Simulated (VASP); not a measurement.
Write the native input for VASP 6.6.1 that does the following.

* Task: single point
* Functional: r2SCAN
* Potentials or basis: VASP PAW PBE potentials, release 64 (Mg, O)
* Cutoff: 660 eV
* k mesh: 10 × 10 × 10
* Occupations: gaussian, width 0.01 eV
* Spin: no spin polarisation
* Dipole correction: no
* Further INCAR settings: ALGO = Normal; EDIFF = 1e-06; NBANDS = 11

Crystal: MgO.

```
CELL_PARAMETERS angstrom
0.00000 2.05426 2.05426
2.05426 0.00000 2.05426
2.05426 2.05426 0.00000
ATOMIC_POSITIONS crystal
Mg 0.00000 0.00000 0.00000
O 0.50000 0.50000 0.50000
```

These files were run (other wordings do the same):

POSCAR

```
MgO
1.0
    0.0000000000      2.0542572130      2.0542572130
    2.0542572130      0.0000000000      2.0542572130
    2.0542572130      2.0542572130      0.0000000000
Mg O
1 1
Direct
    0.0000000000      0.0000000000      0.0000000000
    0.5000000000      0.5000000000      0.5000000000
```

INCAR.step1

```
SYSTEM = MgO
ALGO     = Normal         ! electronic algorithm
EDIFF    = 1E-5           ! SCF threshold, eV
ENCUT    = 660            ! plane-wave cutoff, eV
GGA      = PE             ! functional
GGA_COMPAT= .FALSE.      
ISMEAR   = 0              ! smearing method
LASPH    = .TRUE.         ! aspherical terms in the spheres
LCHARG   = .FALSE.        ! write CHGCAR
LREAL    = .FALSE.        ! projectors in reciprocal space
LWAVE    = .TRUE.         ! write WAVECAR
NBANDS   = 11             ! bands
NELM     = 120            ! most SCF steps
PREC     = Accurate       ! precision mode
SIGMA    = 0.01           ! smearing width, eV
```

INCAR.step2

```
SYSTEM = MgO
ALGO     = Normal         ! electronic algorithm
EDIFF    = 1E-6           ! SCF threshold, eV
ENCUT    = 660            ! plane-wave cutoff, eV
GGA_COMPAT= .FALSE.      
ISIF     = 2              ! what is computed and relaxed
ISMEAR   = 0              ! smearing method
ISTART   = 1            
LASPH    = .TRUE.         ! aspherical terms in the spheres
LCHARG   = .FALSE.        ! write CHGCAR
LMIXTAU  = .TRUE.       
LREAL    = .FALSE.        ! projectors in reciprocal space
LWAVE    = .FALSE.        ! write WAVECAR
METAGGA  = R2SCAN         ! meta-GGA
NBANDS   = 11             ! bands
NELM     = 120            ! most SCF steps
PREC     = Accurate       ! precision mode
SIGMA    = 0.01           ! smearing width, eV
```

KPOINTS

```
k-points
0
G
  10 10 10
  0 0 0
```

Potentials or basis: VASP PAW PBE potentials, release 64 (Mg, O).

Launch:

```console
$ cat potpaw_PBE.64/Mg/POTCAR potpaw_PBE.64/O/POTCAR > POTCAR
$ cp INCAR.step1 INCAR
$ mpirun -np 1 vasp_std > vasp.out
$ cp INCAR.step2 INCAR
$ mpirun -np 1 vasp_std > vasp.out
```

It gave:

The pressure is 11.8 GPa. The band gap on the k mesh is 6.40 eV.

Caveat: the cell stands under pressure; the PAW data sets were made with another functional, which shifts forces and pressure a little.

It took 30 s on 1 thread of Intel Xeon 8481C, with other jobs on the host, peak memory 0.15 GiB.
